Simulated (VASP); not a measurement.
# WSe2 in VASP: single point with PBEsol+D3(BJ)

Aim: the single point of WSe2 with PBEsol+D3(BJ).

Program: VASP 6.6.1. These are calculated values, not measurements. Logs are shortened: lines on timing, memory, paths and dates and some standing lists are left out, and cuts for length are marked.

## Step 1: The cell of the first run

The cell holds a slab with vacuum, 3 atoms: a = 3.240 Å, b = 3.240 Å, c = 25.190 Å, α = 90.00°, β = 90.00°, γ = 120.00°.

## Step 2: Single point, PBEsol+D3(BJ)

Contents of INCAR:

```
  ALGO = Normal
  DIPOL = 0.5 0.5 0.613
  EDIFF = 1E-6
  ENCUT = 400
  GGA = PS
  GGA_COMPAT = F
  IDIPOL = 3
  ISIF = 2
  ISMEAR = 0
  IVDW = 12
  LASPH = T
  LCHARG = F
  LDIPOL = T
  LREAL = F
  LWAVE = F
  NBANDS = 20
  NELM = 120
  NELMDL = -8
  PREC = Accurate
  SIGMA = 0.04
```

Contents of KPOINTS:

```
k-points
0
Gamma
  12 12 1
```

Contents of POSCAR:

```
WSe2
1.0
    3.2404416009      0.0000000000      0.0000000000
   -1.6202208004      2.8063047459      0.0000000000
    0.0000000000      0.0000000000     25.1902770702
Se W
2 1
Direct
    0.3333333333      0.6666666667      0.5443276812
    0.3333333333      0.6666666667      0.6809584751
    0.6666666667      0.3333333333      0.6143558031
```

Potentials or basis: VASP PAW PBE potentials, release 64 (Se, W_sv).

Started as:

```bash
cat potpaw_PBE.64/Se/POTCAR potpaw_PBE.64/W_sv/POTCAR > POTCAR
mpirun -np 1 vasp_std > vasp.out
```

OUTCAR:

```text
EDIFF = 1E-6
   ENCUT = 400
   GGA = PS
   ISIF = 2
   ISMEAR = 0
   IVDW = 12
   LASPH = T
   LREAL = F
   NELM = 120
   NELMDL = -8
   PREC = Accurate
 IVDW          = 12

 ion  position               nearest neighbor table
   1  0.333  0.667  0.544-   3 2.57   3 2.57   3 2.57
   2  0.333  0.667  0.681-   3 2.51   3 2.51   3 2.51
   3  0.667  0.333  0.614-   2 2.51   2 2.51   2 2.51   1 2.57   1 2.57   1 2.57

  LATTYP: Found a hexagonal cell.
 ALAT       =     3.2404416009
 C/A-ratio  =     7.7737173425

  Lattice vectors:

 A1 = (   3.2404416009,   0.0000000000,   0.0000000000)
 A2 = (  -1.6202208004,   2.8063047459,   0.0000000000)
 A3 = (   0.0000000000,   0.0000000000,  25.1902770702)

Analysis of symmetry for initial positions (statically):
=====================================================================
 Subroutine PRICEL returns:
 Original cell was already a primitive cell.

 Routine SETGRP: Setting up the symmetry group for a
 hexagonal supercell.

 Subroutine GETGRP returns: Found  6 space group operations
 (whereof  6 operations were pure point group operations)
 out of a pool of 24 trial point group operations.

The static configuration has the point symmetry C_3v.

Analysis of symmetry for dynamics (positions and initial velocities):
=====================================================================
 Subroutine PRICEL returns:
 Original cell was already a primitive cell.

 Routine SETGRP: Setting up the symmetry group for a
 hexagonal supercell.

 Subroutine GETGRP returns: Found  6 space group operations
 (whereof  6 operations were pure point group operations)
 out of a pool of 24 trial point group operations.

The dynamic configuration has the point symmetry C_3v.

 Subroutine INISYM returns: Found  6 space group operations
 (whereof  6 operations are pure point group operations),
 and found     1 'primitive' translations

----------------------------------------------------------------------------------------

                                     Primitive cell

  volume of cell :     229.0720

  direct lattice vectors                    reciprocal lattice vectors
     3.240441601  0.000000000  0.000000000     0.308599914  0.178170244  0.000000000
    -1.620220800  2.806304746  0.000000000     0.000000000  0.356340487  0.000000000
     0.000000000  0.000000000 25.190277070     0.000000000  0.000000000  0.039697856

  length of vectors
     3.240441601  3.240441601 25.190277070     0.356340487  0.356340487  0.039697856

  position of ions in fractional coordinates (direct lattice)
     0.333333333  0.666666667  0.544327681
     0.333333333  0.666666667  0.680958475
     0.666666667  0.333333333  0.614355803

  ion indices of the primitive-cell ions
   primitive index   ion index
                 1           1
                 2           2
                 3           3

----------------------------------------------------------------------------------------

 KPOINTS: k-points

Automatic generation of k-mesh.
 Grid dimensions read from file:
 generate k-points for:   12   12    1

 Generating k-lattice:

  Cartesian coordinates                     Fractional coordinates (reciprocal lattice)
     0.025716660  0.014847520  0.000000000     0.083333333 -0.000000000  0.000000000
     0.000000000  0.029695041  0.000000000     0.000000000  0.083333333  0.000000000
     0.000000000  0.000000000  0.039697856     0.000000000  0.000000000  1.000000000

  Length of vectors
     0.029695041  0.029695041  0.039697856

  Shift w.r.t. Gamma in fractional coordinates (k-lattice)
     0.000000000  0.000000000  0.000000000

 Subroutine IBZKPT returns following result:
 ===========================================

 Found     19 irreducible k-points:

 Following reciprocal coordinates:
            Coordinates               Weight
  0.000000  0.000000  0.000000      1.000000
  0.083333  0.000000  0.000000      6.000000
  0.166667  0.000000  0.000000      6.000000
  0.250000  0.000000  0.000000      6.000000
  0.333333  0.000000  0.000000      6.000000
  0.416667  0.000000  0.000000      6.000000
[... 11 lines left out ...]
  0.333333  0.250000  0.000000     12.000000
  0.333333  0.333333  0.000000      2.000000
   k-points           NKPTS =     19   k-points in BZ     NKDIM =     19   number of bands    NBANDS=     20
   number of dos      NEDOS =    301   number of ions     NIONS =      3
   total plane-waves  NPLWV =  96768
   dimension x,y,z NGX =    24 NGY =   24 NGZ =  168
   dimension x,y,z NGXF=    48 NGYF=   48 NGZF=  336
   ions per type =               2   1
   NGX,Y,Z   is equivalent  to a cutoff of  12.31, 12.31, 11.09 a.u.
   NGXF,Y,Z  is equivalent  to a cutoff of  24.63, 24.63, 22.17 a.u.
 SYSTEM =  unknown system
   PREC   = accura    normal or accurate (medium, high low for compatibility)
   ISTART =      0    job   : 0-new  1-cont  2-samecut
   ICHARG =      2    charge: 1-file 2-atom 10-const
   ISPIN  =      1    spin polarized calculation?
   LNONCOLLINEAR =      F non collinear calculations
   LSORBIT =      F    spin-orbit coupling
   LASPH  =      T    aspherical Exc in radial PAW
   ENCUT  =  400.0 eV  29.40 Ry    5.42 a.u.   5.28  5.28 41.08*2*pi/ulx,y,z
   NELM   =    120;   NELMIN=  2; NELMDL= -8     # of ELM steps
   EDIFF  = 0.1E-05   stopping-criterion for ELM
   LREAL  =      F    real-space projection
   EDIFFG = 0.1E-04   stopping-criterion for IOM
   NSW    =      0    number of steps for IOM
   IBRION =     -1    ionic relax: 0-MD 1-quasi-New 2-CG
   NFREE  =      0    steps in history (QN), initial steepest desc. (CG)
   ISIF   =      2    stress and relaxation
   ISYM   =      2    0-nonsym 1-usesym 2-fastsym
   POTIM  = 0.5000    time-step for ionic-motion
   TEBEG  =    0.0;   TEEND  =   0.0 temperature during run
   PSTRESS=    0.0 pullay stress
   NELECT =      26.0000    total number of electrons
   NUPDOWN=      -1.0000    fix difference up-down
   EMIN   =  10.00;   EMAX   =-10.00  energy-range for DOS
   EFERMI =   0.00;   METHOD = LEGACY
   ISMEAR =     0;   SIGMA  =   0.04  broadening in eV -4-tet -1-fermi 0-gaus
   EFERMI_NEDOS =   21; number of points for ismear=-14 and -15
   IALGO  =     38    algorithm
   IMIX   =      4    mixing-type and parameters
     AMIX     =   0.40;   BMIX     =  1.00
     AMIX_MAG =   1.60;   BMIX_MAG =  1.00
  volume/ion in A,a.u.               =      76.36       515.28
  Fermi-wavevector in a.u.,A,eV,Ry     =   0.792639  1.497870  8.548216  0.628276
  Thomas-Fermi vector in A             =   1.898417
   LORBIT       =      0    0 simple, 1 ext, 2 COOP (PROOUT), +10 PAW based schemes
   GGA     = PS    functional components
   LHFCALC =     F    Hartree Fock is set to
   AEXX    =    0.0000 exact exchange contribution
   IVDW    =    12    specifies the selected vdW correction
   LEPSILON=     F    determine dielectric tensor
   LRPA    =     F    only Hartree local field effects (RPA)
 non-spin polarized calculation
 Gauss-broadening in eV      SIGMA  =   0.04
  energy-cutoff  :      400.00
  volume of cell :      229.07
 maximum number of plane-waves:      4184
 NGX is ok and might be reduce to    24
   NGX = 11   NGY = 11   NGZ = 83

 dipolmoment           0.000000      0.000000     -0.001162 electrons x Angstroem

 number of electron      26.0000006 magnetization

 dipolmoment           0.000000      0.000000      0.003209 electrons x Angstroem

 Free energy of the ion-electron system (eV)
  ---------------------------------------------------
  ext. energy  EPLUGINS =         0.00000000
  ---------------------------------------------------
  free energy    TOTEN  =       -23.18045869 eV

  energy without entropy =      -23.18045869  energy(sigma->0) =      -23.18045869

 E-fermi :  -1.7833     XC(G=0):  -3.2740

 val. band max:       -2.1679279803   @ k =   0.3333   0.3333   0.0000
 cond. band min:      -0.6715246243   @ k =   0.1667   0.1667   0.0000
 fundamental gap:      1.4964033560
 Fermi energy:        -1.7833466631

 k-point     1 :       0.0000    0.0000    0.0000
  band No.  band energies     occupation
      1     -76.1259      2.00000
      2     -40.3985      2.00000
      3     -40.2067      2.00000
      4     -40.2067      2.00000
      5     -17.0525      2.00000
      6     -15.8724      2.00000
[... 12 lines left out ...]
     19       2.5902      0.00000
     20       2.9686      0.00000

 k-point     2 :       0.0833    0.0000    0.0000
  band No.  band energies     occupation
      1     -76.1250      2.00000
      2     -40.3951      2.00000
      3     -40.2251      2.00000
      4     -40.2110      2.00000
      5     -16.9420      2.00000
      6     -15.8117      2.00000
[... 12 lines left out ...]
     19       2.7387      0.00000
     20       3.1546      0.00000

 k-point     3 :       0.1667    0.0000    0.0000
  band No.  band energies     occupation
      1     -76.1226      2.00000
      2     -40.3857      2.00000
      3     -40.2750      2.00000
      4     -40.2228      2.00000
      5     -16.6244      2.00000
      6     -15.6372      2.00000
[... 12 lines left out ...]
     19       3.1466      0.00000
     20       3.5762      0.00000

 k-point     4 :       0.2500    0.0000    0.0000
  band No.  band energies     occupation
      1     -76.1194      2.00000
      2     -40.3729      2.00000
      3     -40.3424      2.00000
      4     -40.2388      2.00000
      5     -16.1439      2.00000
      6     -15.3743      2.00000
[... 314 lines left out ...]
 k-point    18 :       0.3333    0.2500    0.0000
  band No.  band energies     occupation
      1     -76.1119      2.00000
      2     -40.4286      2.00000
      3     -40.3487      2.00000
      4     -40.3423      2.00000
      5     -14.7157      2.00000
      6     -14.5228      2.00000
[... 12 lines left out ...]
     19       4.9791      0.00000
     20       6.2335      0.00000

 k-point    19 :       0.3333    0.3333    0.0000
  band No.  band energies     occupation
      1     -76.1114      2.00000
      2     -40.4064      2.00000
      3     -40.3822      2.00000
      4     -40.3405      2.00000
      5     -14.6346      2.00000
      6     -14.4468      2.00000
[... 12 lines left out ...]
     19       4.4403      0.00000
     20       6.4655      0.00000

------------------------ aborting loop because EDIFF is reached ----------------------------------------

 vacuum level on the upper side and lower side of the slab       (xc-potential included)         0.021        -0.041

 Edisp (eV)   -0.87095

 E8    (eV) :    -0.6074

  FORCE on cell =-STRESS in cart. coord.  units (eV):
  Direction    XX          YY          ZZ          XY          YZ          ZX
  --------------------------------------------------------------------------------------
  -------------------------------------------------------------------------------------
  Total      -0.68987    -0.68987    -2.15176    -0.00000     0.00000     0.00000
  in kB      -4.82511    -4.82511   -15.04988    -0.00000     0.00000     0.00000
  external pressure =       -8.23 kB  Pullay stress =        0.00 kB

 VOLUME and BASIS-vectors are now :
 -----------------------------------------------------------------------------
  energy-cutoff  :      400.00
  volume of cell :      229.07
      direct lattice vectors                 reciprocal lattice vectors
     3.240441601  0.000000000  0.000000000     0.308599914  0.178170244  0.000000000
    -1.620220800  2.806304746  0.000000000     0.000000000  0.356340487  0.000000000
     0.000000000  0.000000000 25.190277070     0.000000000  0.000000000  0.039697856

 POSITION                                       TOTAL-FORCE (eV/Angst)
 -----------------------------------------------------------------------------------
     -0.00000      1.87087     13.71177         0.000000     -0.000000      1.199909
     -0.00000      1.87087     17.15353         0.000000      0.000000     -0.002219
      1.62022      0.93543     15.47579        -0.000000     -0.000000     -1.197690
 -----------------------------------------------------------------------------------
    total drift:                               -0.000000      0.000000      0.000074

  FREE ENERGIE OF THE ION-ELECTRON SYSTEM (eV)
  ---------------------------------------------------
  free  energy   TOTEN  =       -24.0514086221 eV

  energy  without entropy=      -24.0514086221  energy(sigma->0) =      -24.05140862

 vacuum level on the upper side and lower side of the slab         2.912         2.848
```

Wall time 1.8 min (1 thread of Intel Xeon (Emerald Rapids), shared host); peak memory 0.33 GiB.

What came out:

```yaml
Free_energy: -24.0514 eV
Largest_force: 1.200 eV/Å
Band_gap_on_the_k_mesh: 1.50 eV (least direct gap 1.90 eV)
Dispersion_energy_per_atom: -0.290 eV
```

Forces in eV/Å, atoms in the order of the input:
```
Se   0.000  0.000  1.200
Se   0.000  0.000 -0.002
W    0.000  0.000 -1.198
```

Levels at points of the mesh, in eV from the valence-band top:
| k point | band 10 | band 11 | band 12 | band 13 | band 14 | band 15 | band 16 | band 17 |
| --- | --- | --- | --- | --- | --- | --- | --- | --- |
| (0.00, 0.00, 0.00) | -2.12 | -0.93 | -0.93 | -0.62 | 3.04 | 3.04 | 3.30 | 3.30 |
| (0.50, 0.00, 0.00) | -2.84 | -2.36 | -1.06 | -0.66 | 2.68 | 2.81 | 3.66 | 4.40 |

Caveat: the PAW data sets were made with another functional, which shifts forces and pressure a little; spin-orbit coupling is left out, which moves the levels of the heavy elements.
